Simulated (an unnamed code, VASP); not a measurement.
**Two plane-wave programs on Ta**

```xyz
1
Lattice="0.0000 2.0707 2.0707 2.0707 0.0000 2.0707 2.0707 2.0707 0.0000" Properties=species:S:1:pos:R:3 pbc="T T T"
Ta    0.0000    0.0000    0.0000
```

Alike in both runs: task single point; functional LDA; k mesh 15 × 15 × 15; occupations fermi-dirac, width 0.1 eV; no spin polarisation.

|  | VASP | unnamed code |
| --- | --- | --- |
| version | VASP 6.6.1 | unnamed code |
| potentials or method | VASP PAW LDA potentials, release 64 (Ta_pv), cutoff 520 eV | plane waves (420 eV) with PAW, scalar-relativistic |
| valence electrons in the cell | 11 | 13 |

```csv
,VASP,unnamed code,unnamed code less VASP
pressure (GPa),0.9,0.1,-0.76
```

LDA's correlation is that of Perdew and Zunger in VASP and of Perdew and Wang (1992) in the unnamed code. VASP's potentials hold 11 valence electrons a cell and the unnamed code's 13, so a difference there can come from the potentials and not from the codes.

Neither program's run includes spin-orbit coupling.

Cost of the runs:

|  | VASP | unnamed code |
| --- | --- | --- |
| wall time | not given | 0.62 s |
| run on | 1 core | 2 threads |
| processor | Intel Xeon 8259CL | Arm Neoverse V2 |
| launch command | `mpirun -np 1 vasp_std > vasp.out` | `dft run input.yaml --threads 2 --pin off --max-ram 5120MiB --backend cpu --events-out ev --progress --plain --runs-dir out` |

Each run was timed once on a shared host, so it is rough. A time includes anything else that the run computed. The unnamed code was a development build. These times show the scale of the cost.
